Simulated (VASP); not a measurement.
# MoSe2 in VASP: notebook, part 2 of 2

VASP 6.6.1. The steps go on from the part before.

## Step 3: Single point, PBEsol

Input file INCAR:

```
  PREC = Accurate
  ENCUT = 400
  EDIFF = 1E-6
  ISMEAR = 0
  SIGMA = 0.05
  LREAL = F
  LASPH = T
  NELM = 120
  ALGO = Normal
  ISIF = 2
  LWAVE = F
  LCHARG = T
  LDIPOL = T
  IDIPOL = 3
  DIPOL = 0.5 0.5 0.500
  GGA = PS
  LELF = T
  LVHAR = T
  LVACPOTAV = T
  NBANDS = 49
  GGA_COMPAT = F
  NELMDL = -8
```

Input file KPOINTS:

```
Automatic mesh
0
Gamma
  9 9 1
```

Input file POSCAR:

```
MoSe2
1.0
    3.2693322436      0.0000000000      0.0000000000
   -1.6346661218      2.8313247764      0.0000000000
    0.0000000000      0.0000000000     31.4378149134
Se Mo
6 3
Direct
    0.6666666667      0.3333333333      0.2385183574
    0.6666666667      0.3333333333      0.3443403990
    0.3333333333      0.6666666667      0.4470588108
    0.3333333333      0.6666666667      0.5529411646
    0.6666666667      0.3333333333      0.6556596114
    0.6666666667      0.3333333333      0.7614816593
    0.3333333333      0.6666666667      0.2913863571
    0.6666666667      0.3333333333      0.4999999862
    0.3333333333      0.6666666667      0.7086136542
```

Potentials or basis: VASP PAW PBE potentials, release 64 (Se, Mo_sv).

Command:

```
> cat potpaw_PBE.64/Se/POTCAR potpaw_PBE.64/Mo_sv/POTCAR > POTCAR
> mpirun -np 1 vasp_std > vasp.out
```

OUTCAR:

```text
PREC = Accurate
   ENCUT = 400
   EDIFF = 1E-6
   ISMEAR = 0
   LREAL = F
   LASPH = T
   NELM = 120
   ISIF = 2
   GGA = PS
   NELMDL = -8

 ion  position               nearest neighbor table
   1  0.667  0.333  0.239-   7 2.52   7 2.52   7 2.52
   2  0.667  0.333  0.344-   7 2.52   7 2.52   7 2.52
   3  0.333  0.667  0.447-   8 2.52   8 2.52   8 2.52
   4  0.333  0.667  0.553-   8 2.52   8 2.52   8 2.52
   5  0.667  0.333  0.656-   9 2.52   9 2.52   9 2.52
   6  0.667  0.333  0.761-   9 2.52   9 2.52   9 2.52
   7  0.333  0.667  0.291-   1 2.52   1 2.52   1 2.52   2 2.52   2 2.52   2 2.52
   8  0.667  0.333  0.500-   3 2.52   3 2.52   3 2.52   4 2.52   4 2.52   4 2.52
   9  0.333  0.667  0.709-   6 2.52   6 2.52   6 2.52   5 2.52   5 2.52   5 2.52

  LATTYP: Found a hexagonal cell.
 ALAT       =     3.2693322436
 C/A-ratio  =     9.6159743247

  Lattice vectors:

 A1 = (   3.2693322436,   0.0000000000,   0.0000000000)
 A2 = (  -1.6346661218,   2.8313247764,   0.0000000000)
 A3 = (   0.0000000000,   0.0000000000,  31.4378149134)

Analysis of symmetry for initial positions (statically):
=====================================================================
 Subroutine PRICEL returns:
 Original cell was already a primitive cell.

 Routine SETGRP: Setting up the symmetry group for a
 hexagonal supercell.

 Subroutine GETGRP returns: Found 12 space group operations
 (whereof 12 operations were pure point group operations)
 out of a pool of 24 trial point group operations.

The static configuration has the point symmetry D_3h.

Analysis of symmetry for dynamics (positions and initial velocities):
=====================================================================
 Subroutine PRICEL returns:
 Original cell was already a primitive cell.

[... 134 lines left out ...]
   LHFCALC =     F    Hartree Fock is set to
   AEXX    =    0.0000 exact exchange contribution
   IVDW    =     0    specifies the selected vdW correction
   LEPSILON=     F    determine dielectric tensor
   LRPA    =     F    only Hartree local field effects (RPA)
 non-spin polarized calculation
 Gauss-broadening in eV      SIGMA  =   0.05
  energy-cutoff  :      400.00
  volume of cell :      291.01
 maximum number of plane-waves:      5359
 NGX is ok and might be reduce to    24

 dipolmoment           0.000000      0.000000     -0.000000 electrons x Angstroem

 number of electron      78.0000000 magnetization

 dipolmoment           0.000000      0.000000      0.000000 electrons x Angstroem

 Free energy of the ion-electron system (eV)
  ---------------------------------------------------
  ext. energy  EPLUGINS =         0.00000000
  ---------------------------------------------------
  free energy    TOTEN  =       -64.85023808 eV

  energy without entropy =      -64.85023808  energy(sigma->0) =      -64.85023808

 E-fermi :   2.2849     XC(G=0):  -7.0588

 val. band max:        1.9204136221   @ k =   0.0000   0.0000   0.0000
 cond. band min:       3.0867436631   @ k =   0.2222   0.1111   0.0000
 fundamental gap:      1.1663300410
 Fermi energy:         2.2849216618

 k-point     1 :       0.0000    0.0000    0.0000
  band No.  band energies     occupation
      1     -58.9974      2.00000
      2     -58.9950      2.00000
      3     -58.9949      2.00000
      4     -33.2140      2.00000
      5     -33.2120      2.00000
      6     -33.2118      2.00000
[... 613 lines left out ...]
     48       4.8846      0.00000
     49       6.1648      0.00000

------------------------ aborting loop because EDIFF is reached ----------------------------------------

  FORCE on cell =-STRESS in cart. coord.  units (eV):
  Direction    XX          YY          ZZ          XY          YZ          ZX
  --------------------------------------------------------------------------------------
  -------------------------------------------------------------------------------------
  Total       -0.0191115     -0.0191115      0.1584285     -0.0000000     -0.0000000      0.0000000
  in kB       -0.1052213     -0.1052213      0.8722537     -0.0000000     -0.0000000      0.0000000
  external PRESSURE =       0.2206037 kB  Pullay stress =       0.0000000 kB

 VOLUME and BASIS-vectors are now :
 -----------------------------------------------------------------------------
  energy-cutoff  :      400.00
  volume of cell :      291.01
      direct lattice vectors                 reciprocal lattice vectors
     3.269332244  0.000000000  0.000000000     0.305872859  0.176595777  0.000000000
    -1.634666122  2.831324776  0.000000000     0.000000000  0.353191555  0.000000000
     0.000000000  0.000000000 31.437814913     0.000000000  0.000000000  0.031808826

 POSITION                                       TOTAL-FORCE (eV/Angst)
 -----------------------------------------------------------------------------------
      1.63467      0.94377      7.49850         0.000000     -0.000000     -0.049259
      1.63467      0.94377     10.82531         0.000000      0.000000      0.048574
     -0.00000      1.88755     14.05455        -0.000000     -0.000000     -0.048834
     -0.00000      1.88755     17.38326        -0.000000     -0.000000      0.048834
      1.63467      0.94377     20.61251         0.000000      0.000000     -0.048574
      1.63467      0.94377     23.93932         0.000000      0.000000      0.049259
     -0.00000      1.88755      9.16055        -0.000000     -0.000000     -0.000195
      1.63467      0.94377     15.71891        -0.000000     -0.000000     -0.000000
     -0.00000      1.88755     22.27726        -0.000000     -0.000000      0.000195
 -----------------------------------------------------------------------------------
    total drift:                                0.000000     -0.000000      0.000192

  FREE ENERGIE OF THE ION-ELECTRON SYSTEM (eV)
  ---------------------------------------------------
  free  energy   TOTEN  =       -64.8502380767 eV

  energy  without entropy=      -64.8502380767  energy(sigma->0) =      -64.85023808

 vacuum level on the upper side and lower side of the slab         7.048         7.048
```

Run time: 8.9 min. Hardware: 1 thread of AMD EPYC 7R13, shared host; peak memory 0.38 GiB.

Results:

```yaml
Free_energy: -64.8502 eV
Largest_force: 0.049 eV/Å
Band_gap_on_the_k_mesh: 1.17 eV (least direct gap 1.52 eV)
```

Forces in eV/Å, atoms in the order of the input:
```
Se   0.000  0.000 -0.049
Se   0.000  0.000  0.049
Se   0.000  0.000 -0.049
Se   0.000  0.000  0.049
Se   0.000  0.000 -0.049
Se   0.000  0.000  0.049
Mo   0.000  0.000  0.000
Mo   0.000  0.000  0.000
Mo   0.000  0.000  0.000
```

Caveat: the PAW data sets were made with another functional, which shifts forces and pressure a little.

## Step 4: Single point, PBEsol

Input file INCAR:

```
SYSTEM = MoSe2
PREC     = Accurate       ! precision mode
ENCUT    = 400            ! plane-wave cutoff, eV
EDIFF    = 1E-6           ! SCF threshold, eV
ISMEAR   = 0              ! smearing method
SIGMA    = 0.01           ! smearing width, eV
LREAL    = .FALSE.        ! projectors in reciprocal space
LASPH    = .TRUE.         ! aspherical terms in the spheres
NELM     = 120            ! most SCF steps
ALGO     = Normal         ! electronic algorithm
ISIF     = 2              ! what is computed and relaxed
LWAVE    = .FALSE.        ! write WAVECAR
LCHARG   = .FALSE.        ! write CHGCAR
LDIPOL   = .TRUE.       
IDIPOL   = 3            
DIPOL    = 0.5 0.5 0.500
GGA      = PS             ! functional
NBANDS   = 49             ! bands
GGA_COMPAT= .FALSE.      
NELMDL   = -8
```

Input file KPOINTS:

```
Automatic mesh
0
G
  9 9 1
  0 0 0
```

Input file POSCAR:

```
MoSe2
1.0
    3.2693322436      0.0000000000      0.0000000000
   -1.6346661218      2.8313247764      0.0000000000
    0.0000000000      0.0000000000     31.4378149134
Se Mo
6 3
Direct
    0.6666666667      0.3333333333      0.2385661987
    0.6666666667      0.3333333333      0.3444455589
    0.3333333333      0.6666666667      0.4470603199
    0.3333333333      0.6666666667      0.5529396801
    0.6666666667      0.3333333333      0.6555544411
    0.6666666667      0.3333333333      0.7614338013
    0.3333333333      0.6666666667      0.2915058788
    0.6666666667      0.3333333333      0.5000000000
    0.3333333333      0.6666666667      0.7084941212
```

Potentials or basis: VASP PAW PBE potentials, release 64 (Se, Mo_sv).

Command:

```
> cat potpaw_PBE.64/Se/POTCAR potpaw_PBE.64/Mo_sv/POTCAR > POTCAR
> mpirun -np 1 vasp_std > vasp.out
```

OUTCAR:

```text
SYSTEM = MoSe2
   PREC = Accurate
   ENCUT = 400
   EDIFF = 1E-6
   ISMEAR = 0
   LREAL = .FALSE.
   LASPH = .TRUE.
   NELM = 120
   ISIF = 2
   GGA = PS
   NELMDL = -8

 ion  position               nearest neighbor table
   1  0.667  0.333  0.239-   7 2.52   7 2.52   7 2.52
   2  0.667  0.333  0.344-   7 2.52   7 2.52   7 2.52
   3  0.333  0.667  0.447-   8 2.52   8 2.52   8 2.52
   4  0.333  0.667  0.553-   8 2.52   8 2.52   8 2.52
   5  0.667  0.333  0.656-   9 2.52   9 2.52   9 2.52
   6  0.667  0.333  0.761-   9 2.52   9 2.52   9 2.52
   7  0.333  0.667  0.292-   2 2.52   1 2.52   2 2.52   1 2.52   2 2.52   1 2.52
   8  0.667  0.333  0.500-   3 2.52   4 2.52   3 2.52   4 2.52   3 2.52   4 2.52
[... 835 lines left out ...]
 VOLUME and BASIS-vectors are now :
 -----------------------------------------------------------------------------
  energy-cutoff  :      400.00
  volume of cell :      291.01
      direct lattice vectors                 reciprocal lattice vectors
     3.269332244  0.000000000  0.000000000     0.305872859  0.176595777  0.000000000
    -1.634666122  2.831324776  0.000000000     0.000000000  0.353191555  0.000000000
     0.000000000  0.000000000 31.437814913     0.000000000  0.000000000  0.031808826

 POSITION                                       TOTAL-FORCE (eV/Angst)
 -----------------------------------------------------------------------------------
      1.63467      0.94377      7.50000         0.000000     -0.000000     -0.015081
      1.63467      0.94377     10.82862         0.000000     -0.000000      0.051370
     -0.00000      1.88755     14.05460         0.000000     -0.000000     -0.049069
     -0.00000      1.88755     17.38322         0.000000     -0.000000      0.049069
      1.63467      0.94377     20.60920         0.000000     -0.000000     -0.051370
      1.63467      0.94377     23.93781         0.000000     -0.000000      0.015081
     -0.00000      1.88755      9.16431        -0.000000      0.000000     -0.037971
      1.63467      0.94377     15.71891         0.000000     -0.000000      0.000000
     -0.00000      1.88755     22.27351        -0.000000      0.000000      0.037971
 -----------------------------------------------------------------------------------
    total drift:                                0.000000     -0.000000     -0.000000

  FREE ENERGIE OF THE ION-ELECTRON SYSTEM (eV)
  ---------------------------------------------------
  free  energy   TOTEN  =       -64.8503208496 eV

  energy  without entropy=      -64.8503208496  energy(sigma->0) =      -64.85032085

 vacuum level on the upper side and lower side of the slab         6.957         6.957
```

Run time: 8.5 min. Hardware: 1 thread of AMD EPYC 7R13, shared host; peak memory 0.37 GiB.

Results:

```
Free energy            : -64.8503 eV
Largest force          : 0.051 eV/Å
Band gap on the k mesh : 1.16 eV (least direct gap 1.52 eV)
```

Forces on the atoms (eV/Å):
```
Se   0.000  0.000 -0.015
Se   0.000  0.000  0.051
Se   0.000  0.000 -0.049
Se   0.000  0.000  0.049
Se   0.000  0.000 -0.051
Se   0.000  0.000  0.015
Mo   0.000  0.000 -0.038
Mo   0.000  0.000  0.000
Mo   0.000  0.000  0.038
```

Caveat: the PAW data sets were made with another functional, which shifts forces and pressure a little.

## Step 5: Single point, PBEsol

Input file INCAR:

```
SYSTEM = MoSe2
ALGO = Normal
DIPOL = 0.5 0.5 0.500
EDIFF = 1E-6
EFIELD = -0.1
ENCUT = 400
GGA = PS
GGA_COMPAT = .FALSE.
IDIPOL = 3
ISIF = 2
ISMEAR = 0
LASPH = .TRUE.
LCHARG = .FALSE.
LDIPOL = .TRUE.
LREAL = .FALSE.
LWAVE = .FALSE.
NBANDS = 49
NELM = 120
NELMDL = -8
PREC = Accurate
SIGMA = 0.05
```

Input file KPOINTS:

```
k-points
0
G
  9 9 1
  0 0 0
```

POSCAR is that of step 4.

Command:

```
> cat potpaw_PBE.64/Se/POTCAR potpaw_PBE.64/Mo_sv/POTCAR > POTCAR
> mpirun -np 1 vasp_std > vasp.out
```

Run time: 8.5 min. Hardware: 1 thread of AMD EPYC 7R13, shared host; peak memory 0.38 GiB.

Results (log left out):

- Free energy: -64.8547 eV
- Largest force: 0.058 eV/Å
- Band gap on the k mesh: 1.14 eV (least direct gap 1.40 eV)

Forces on the atoms (eV/Å):
```
Se   0.000  0.000 -0.010
Se   0.000  0.000  0.058
Se   0.000  0.000 -0.043
Se   0.000  0.000  0.056
Se   0.000  0.000 -0.045
Se   0.000  0.000  0.021
Mo   0.000  0.000 -0.050
Mo   0.000  0.000 -0.013
Mo   0.000  0.000  0.026
```

Levels at points of the mesh, in eV from the valence-band top:
```
           k point  band 35  band 36  band 37  band 38  band 39  band 40  band 41  band 42  band 43  band 44
(0.00, 0.00, 0.00)    -1.28    -1.28    -0.83    -0.27     0.00     2.64     2.64     2.72     2.72     2.82
```

Caveat: the PAW data sets were made with another functional, which shifts forces and pressure a little.

## Step 6: The runs side by side

```csv
cell,smearing,electric field (eV/Å),gap on the mesh (eV),largest force (eV/Å)
"as given, atomic positions A",gaussian 0.05 eV,-,1.16,0.05
"as given, atomic positions B",gaussian 0.05 eV,-,1.17,0.05
"as given, atomic positions A",gaussian 0.01 eV,-,1.16,0.05
"as given, atomic positions A",gaussian 0.05 eV,-0.1 eV/Å,1.14,0.06
```

Alike in all rows: task single point; level PBEsol; potentials or basis VASP PAW PBE potentials, release 64 (Se, Mo_sv); no spin polarisation; k mesh 9 × 9 × 1; cutoff (eV) 400.

Caveats: the PAW data sets were made with another functional, which shifts forces and pressure a little.

Absolute energies hang on the potentials; compare differences alone.
